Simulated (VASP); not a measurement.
# Ca (Fm-3m) in VASP: further runs

Runs on Ca. Level: PBE. Tasks: single point, relaxation of cell and atoms.

Everything below comes from runs of VASP 6.6.1. Logs are shortened: lines on timing, memory, paths and dates and some standing lists are left out, and cuts for length are marked.

### 1 The cell of the first run

Symmetry: Fm-3m, No. 225, cubic system. The conventional cell has a = 5.506 Å, b = 5.506 Å, c = 5.506 Å, α = 90.00°, β = 90.00°, γ = 90.00°. Ca (site symmetry m-3m) has 12 Ca at 3.89 Å within 5.1 Å.

### 2 Single point, PBE

INCAR

```
SYSTEM = Ca
ALGO = Normal
EDIFF = 1E-6
ENCUT = 500
GGA = PE
GGA_COMPAT = .FALSE.
ISIF = 2
ISMEAR = 1
LASPH = .TRUE.
LCHARG = .FALSE.
LREAL = .FALSE.
LWAVE = .FALSE.
NBANDS = 11
NELM = 120
PREC = Accurate
SIGMA = 0.1
```

KPOINTS

```
k-points
0
G
  6 6 6
  0 0 0
```

POSCAR

```
Ca
1.0
    0.0000000000      2.7530707779      2.7530707779
    2.7530707779      0.0000000000      2.7530707779
    2.7530707779      2.7530707779      0.0000000000
Ca
1
Direct
    0.0000000000      0.0000000000      0.0000000000
```

Potentials or basis: VASP PAW PBE potentials, release 64 (Ca_sv).

Command:

```bash
> cat potpaw_PBE.64/Ca_sv/POTCAR > POTCAR
> mpirun -np 1 vasp_std > vasp.out
```

OUTCAR:

```text
SYSTEM = Ca
   EDIFF = 1E-6
   ENCUT = 500
   GGA = PE
   ISIF = 2
   ISMEAR = 1
   LASPH = .TRUE.
   LREAL = .FALSE.
   NELM = 120
   PREC = Accurate

 ion  position               nearest neighbor table
   1  0.000  0.000  0.000-

  LATTYP: Found a face centered cubic cell.
 ALAT       =     5.5061415558

  Lattice vectors:

 A1 = (   0.0000000000,   2.7530707779,   2.7530707779)
 A2 = (   2.7530707779,   0.0000000000,   2.7530707779)
 A3 = (   2.7530707779,   2.7530707779,   0.0000000000)

Analysis of symmetry for initial positions (statically):
=====================================================================
 Subroutine PRICEL returns:
 Original cell was already a primitive cell.

 Routine SETGRP: Setting up the symmetry group for a
 face centered cubic supercell.

 Subroutine GETGRP returns: Found 48 space group operations
 (whereof 48 operations were pure point group operations)
 out of a pool of 48 trial point group operations.

The static configuration has the point symmetry O_h .

Analysis of symmetry for dynamics (positions and initial velocities):
=====================================================================
 Subroutine PRICEL returns:
 Original cell was already a primitive cell.

 Routine SETGRP: Setting up the symmetry group for a
 face centered cubic supercell.

 Subroutine GETGRP returns: Found 48 space group operations
 (whereof 48 operations were pure point group operations)
 out of a pool of 48 trial point group operations.

The dynamic configuration has the point symmetry O_h .

 Subroutine INISYM returns: Found 48 space group operations
 (whereof 48 operations are pure point group operations),
 and found     1 'primitive' translations

----------------------------------------------------------------------------------------

                                     Primitive cell

  volume of cell :      41.7332

  direct lattice vectors                    reciprocal lattice vectors
     0.000000000  2.753070778  2.753070778    -0.181615382  0.181615382  0.181615382
     2.753070778  0.000000000  2.753070778     0.181615382 -0.181615382  0.181615382
     2.753070778  2.753070778  0.000000000     0.181615382  0.181615382 -0.181615382

  length of vectors
     3.893430032  3.893430032  3.893430032     0.314567068  0.314567068  0.314567068

  position of ions in fractional coordinates (direct lattice)
     0.000000000  0.000000000  0.000000000

  ion indices of the primitive-cell ions
   primitive index   ion index
                 1           1

----------------------------------------------------------------------------------------

 KPOINTS: k-points

Automatic generation of k-mesh.
 Grid dimensions read from file:
 generate k-points for:    6    6    6

 Generating k-lattice:

  Cartesian coordinates                     Fractional coordinates (reciprocal lattice)
    -0.030269230  0.030269230  0.030269230     0.166666667  0.000000000  0.000000000
     0.030269230 -0.030269230  0.030269230     0.000000000  0.166666667  0.000000000
     0.030269230  0.030269230 -0.030269230     0.000000000  0.000000000  0.166666667

  Length of vectors
     0.052427845  0.052427845  0.052427845

  Shift w.r.t. Gamma in fractional coordinates (k-lattice)
     0.000000000  0.000000000  0.000000000

 Subroutine IBZKPT returns following result:
 ===========================================

 Found     16 irreducible k-points:

 Following reciprocal coordinates:
            Coordinates               Weight
  0.000000  0.000000  0.000000      1.000000
  0.166667  0.000000  0.000000      8.000000
  0.333333  0.000000  0.000000      8.000000
  0.500000  0.000000  0.000000      4.000000
  0.166667  0.166667  0.000000      6.000000
  0.333333  0.166667  0.000000     24.000000
[... 8 lines left out ...]
 -0.333333  0.333333  0.166667     24.000000
 -0.333333  0.500000  0.166667     12.000000
   k-points           NKPTS =     16   k-points in BZ     NKDIM =     16   number of bands    NBANDS=     11
   number of dos      NEDOS =    301   number of ions     NIONS =      1
   total plane-waves  NPLWV =  21952
   dimension x,y,z NGX =    28 NGY =   28 NGZ =   28
   dimension x,y,z NGXF=    56 NGYF=   56 NGZF=   56
   ions per type =               1
   NGX,Y,Z   is equivalent  to a cutoff of  11.96, 11.96, 11.96 a.u.
   NGXF,Y,Z  is equivalent  to a cutoff of  23.91, 23.91, 23.91 a.u.
 SYSTEM =  Ca
   PREC   = accura    normal or accurate (medium, high low for compatibility)
   ISTART =      0    job   : 0-new  1-cont  2-samecut
   ICHARG =      2    charge: 1-file 2-atom 10-const
   ISPIN  =      1    spin polarized calculation?
   LNONCOLLINEAR =      F non collinear calculations
   LSORBIT =      F    spin-orbit coupling
   LASPH  =      T    aspherical Exc in radial PAW
   ENCUT  =  500.0 eV  36.75 Ry    6.06 a.u.   7.10  7.10  7.10*2*pi/ulx,y,z
   NELM   =    120;   NELMIN=  2; NELMDL= -5     # of ELM steps
   EDIFF  = 0.1E-05   stopping-criterion for ELM
   LREAL  =      F    real-space projection
   EDIFFG = 0.1E-04   stopping-criterion for IOM
   NSW    =      0    number of steps for IOM
   IBRION =     -1    ionic relax: 0-MD 1-quasi-New 2-CG
   NFREE  =      0    steps in history (QN), initial steepest desc. (CG)
   ISIF   =      2    stress and relaxation
   ISYM   =      2    0-nonsym 1-usesym 2-fastsym
   POTIM  = 0.5000    time-step for ionic-motion
   TEBEG  =    0.0;   TEEND  =   0.0 temperature during run
   PSTRESS=    0.0 pullay stress
   NELECT =      10.0000    total number of electrons
   NUPDOWN=      -1.0000    fix difference up-down
   EMIN   =  10.00;   EMAX   =-10.00  energy-range for DOS
   EFERMI =   0.00;   METHOD = LEGACY
   ISMEAR =     1;   SIGMA  =   0.10  broadening in eV -4-tet -1-fermi 0-gaus
   EFERMI_NEDOS =   21; number of points for ismear=-14 and -15
   IALGO  =     38    algorithm
   IMIX   =      4    mixing-type and parameters
     AMIX     =   0.40;   BMIX     =  1.00
     AMIX_MAG =   1.60;   BMIX_MAG =  1.00
  volume/ion in A,a.u.               =      41.73       281.63
  Fermi-wavevector in a.u.,A,eV,Ry     =   1.016828  1.921526 14.067594  1.033939
  Thomas-Fermi vector in A             =   2.150194
   LORBIT       =      0    0 simple, 1 ext, 2 COOP (PROOUT), +10 PAW based schemes
   GGA     = PE    functional components
   LHFCALC =     F    Hartree Fock is set to
   AEXX    =    0.0000 exact exchange contribution
   IVDW    =     0    specifies the selected vdW correction
   LEPSILON=     F    determine dielectric tensor
   LRPA    =     F    only Hartree local field effects (RPA)
 non-spin polarized calculation
 Methfessel and Paxton  Order N= 1 SIGMA  =   0.10
  energy-cutoff  :      500.00
  volume of cell :       41.73
 maximum number of plane-waves:      1068
   NGX = 15   NGY = 15   NGZ = 15

 number of electron      10.0000000 magnetization

 number of electron       9.9999997 magnetization

 Free energy of the ion-electron system (eV)
  ---------------------------------------------------
  ext. energy  EPLUGINS =         0.00000000
  ---------------------------------------------------
  free energy    TOTEN  =        -1.90330639 eV

  energy without entropy =       -1.90252611  energy(sigma->0) =       -1.90304630

 E-fermi :   2.0562     XC(G=0):  -7.7677

 val. band max:        2.0154359802   @ k =  -0.3333   0.3333   0.1667
 cond. band min:       2.1186520273   @ k =  -0.3333   0.3333   0.1667
 fundamental gap:      0.1032160471
 Fermi energy:         2.0562405195

 k-point     1 :       0.0000    0.0000    0.0000
  band No.  band energies     occupation
      1     -39.9815      2.00000
      2     -20.8982      2.00000
      3     -20.8982      2.00000
      4     -20.8982      2.00000
      5      -2.0363      2.00000
      6       4.3608      0.00000
      7       4.3608      0.00000
      8       4.3608      0.00000
      9       5.4411      0.00000
     10       5.4411      0.00000
     11      11.1763      0.00000

 k-point     2 :       0.1667    0.0000    0.0000
  band No.  band energies     occupation
      1     -39.9779      2.00000
      2     -20.9346      2.00000
      3     -20.9032      2.00000
      4     -20.9032      2.00000
      5      -1.5649      2.00000
      6       3.8926     -0.00000
      7       4.4951      0.00000
      8       4.4951      0.00000
      9       5.3501      0.00000
     10       5.3501      0.00000
     11      10.7846      0.00000

 k-point     3 :       0.3333    0.0000    0.0000
  band No.  band energies     occupation
      1     -39.9707      2.00000
      2     -21.0067      2.00000
      3     -20.9131      2.00000
      4     -20.9131      2.00000
      5      -0.2924      2.00000
      6       2.9007     -0.00000
      7       4.3881      0.00000
      8       4.3881      0.00000
      9       5.7307      0.00000
     10       5.7307      0.00000
     11       8.3430      0.00000

 k-point     4 :       0.5000    0.0000    0.0000
  band No.  band energies     occupation
      1     -39.9671      2.00000
      2     -21.0422      2.00000
      3     -20.9181      2.00000
      4     -20.9181      2.00000
      5       1.0184      2.00000
      6       1.8569      2.01633
      7       4.2414      0.00000
      8       4.2414      0.00000
      9       6.1386      0.00000
     10       6.1386      0.00000
     11       7.2778      0.00000
[... 127 lines left out ...]
 k-point    14 :       0.5000    0.3333    0.1667
  band No.  band energies     occupation
      1     -39.9660      2.00000
      2     -21.0054      2.00000
      3     -20.9566      2.00000
      4     -20.9305      2.00000
      5       0.7161      2.00000
      6       2.8756     -0.00000
      7       3.3629     -0.00000
      8       4.9828      0.00000
      9       5.5351      0.00000
     10       6.3992      0.00000
     11       8.3067      0.00000

 k-point    15 :      -0.3333    0.3333    0.1667
  band No.  band energies     occupation
      1     -39.9636      2.00000
      2     -21.0099      2.00000
      3     -20.9740      2.00000
      4     -20.9386      2.00000
      5       2.0154      1.63101
      6       2.1187      0.13892
      7       3.1520     -0.00000
      8       4.7943      0.00000
      9       5.9585      0.00000
     10       6.8366      0.00000
     11       6.9463      0.00000

 k-point    16 :      -0.3333    0.5000    0.1667
  band No.  band energies     occupation
      1     -39.9624      2.00000
      2     -21.0132      2.00000
      3     -20.9717      2.00000
      4     -20.9518      2.00000
      5       1.9861      1.92049
      6       2.6293     -0.00000
      7       2.8277     -0.00000
      8       5.0075      0.00000
      9       6.3265      0.00000
     10       6.8215      0.00000
     11       7.3738      0.00000

------------------------ aborting loop because EDIFF is reached ----------------------------------------

  FORCE on cell =-STRESS in cart. coord.  units (eV):
  Direction    XX          YY          ZZ          XY          YZ          ZX
  --------------------------------------------------------------------------------------
  -------------------------------------------------------------------------------------
  Total       -0.0046778     -0.0046778     -0.0046778     -0.0000000      0.0000000     -0.0000000
  in kB       -0.1795832     -0.1795832     -0.1795832     -0.0000000      0.0000000     -0.0000000
  external PRESSURE =      -0.1795832 kB  Pullay stress =       0.0000000 kB

 VOLUME and BASIS-vectors are now :
 -----------------------------------------------------------------------------
  energy-cutoff  :      500.00
  volume of cell :       41.73
      direct lattice vectors                 reciprocal lattice vectors
     0.000000000  2.753070778  2.753070778    -0.181615382  0.181615382  0.181615382
     2.753070778  0.000000000  2.753070778     0.181615382 -0.181615382  0.181615382
     2.753070778  2.753070778  0.000000000     0.181615382  0.181615382 -0.181615382

 POSITION                                       TOTAL-FORCE (eV/Angst)
 -----------------------------------------------------------------------------------
      0.00000      0.00000      0.00000         0.000000      0.000000      0.000000
 -----------------------------------------------------------------------------------
    total drift:                               -0.000000     -0.000000     -0.000000

  FREE ENERGIE OF THE ION-ELECTRON SYSTEM (eV)
  ---------------------------------------------------
  free  energy   TOTEN  =        -1.9033063901 eV

  energy  without entropy=       -1.9025261051  energy(sigma->0) =       -1.90304630
```

It took 4.9 s on 1 thread of AMD EPYC 7R43 (Zen 3), shared host; peak memory 0.11 GiB.

What came out:

* Free energy: -1.9033 eV
* Pressure: 0.0 GPa
* Band gap on the k mesh: zero (bands 5 and 6 overlap by 0.16 eV)

### 3 Relaxation of cell and atoms, PBE

This run uses another cell than the first one, of 43.63 Å³/atom.

INCAR

```
SYSTEM = Ca
PREC = Accurate
ENCUT = 500
EDIFF = 1E-7
ISMEAR = 1
SIGMA = 0.1
LREAL = .FALSE.
LASPH = .TRUE.
NELM = 120
ALGO = Normal
ISIF = 3
LWAVE = .FALSE.
LCHARG = .FALSE.
GGA = PE
IBRION = 2
NSW = 80
EDIFFG = -0.03
GGA_COMPAT = .FALSE.
NELMIN = 4
```

KPOINTS

```
Automatic mesh
0
G
  6 6 6
  0 0 0
```

POSCAR

```
Ca
1.0
    0.0000000000      2.7942000000      2.7942000000
    2.7942000000      0.0000000000      2.7942000000
    2.7942000000      2.7942000000      0.0000000000
Ca
1
Direct
    0.0000000000      0.0000000000      0.0000000000
```

Potentials or basis: VASP PAW PBE potentials, release 64 (Ca_sv).

Command:

```bash
> cat potpaw_PBE.64/Ca_sv/POTCAR > POTCAR
> mpirun -np 1 vasp_std > vasp.out
```

Wall time 16 s (1 thread of AMD EPYC 7R43 (Zen 3), shared host); peak memory 0.14 GiB.

It converged, with:

```
Free energy                           : -1.9036 eV
Relaxed volume                        : 41.73 Å³/atom
Relaxed cell                          : a = 3.893 Å, b = 3.893 Å, c = 3.893 Å, α = 60.00°, β = 60.00°, γ = 60.00°
Space group after relaxing (to 0.1 Å) : Fm-3m (No. 225)
Energy gained by relaxing             : 4.4 meV/atom
Ionic steps                           : 3
Pressure after relaxing               : 0.0 GPa
Band gap on the k mesh                : zero (bands 5 and 6 overlap by 0.16 eV)
```

The path:
| step | energy change (eV) | largest force (eV/Å) | pressure (GPa) | volume (Å³) |
| --- | --- | --- | --- | --- |
| 1 | 0.0000 | 0.0000 | -0.71 | 43.63 |
| 2 | -0.0037 | 0.0000 | -0.28 | 42.43 |
| 3 | -0.0044 | 0.0000 | -0.01 | 41.73 |

Final structure:
```yaml
crystal:
  lattice:
    - [0.00000, 2.75308, 2.75308]
    - [2.75308, 0.00000, 2.75308]
    - [2.75308, 2.75308, 0.00000]
  atoms:
    - { symbol: Ca, position: [0.00000, 0.00000, 0.00000] }
```

Levels at points of the mesh, in eV from the Fermi level:
```
           k point  band 2  band 3  band 4  band 5  band 6  band 7  band 8  band 9
(0.00, 0.00, 0.00)  -22.95  -22.95  -22.95   -4.09    2.30    2.30    2.30    3.38
(0.50, 0.00, 0.00)  -23.10  -22.97  -22.97   -1.04   -0.20    2.19    2.19    4.08
(0.50, 0.50, 0.00)  -23.09  -23.01  -23.01   -0.52    0.52    0.94    4.07    4.27
```

The gap in the log of VASP goes by the Fermi energy; the results here count the filled bands.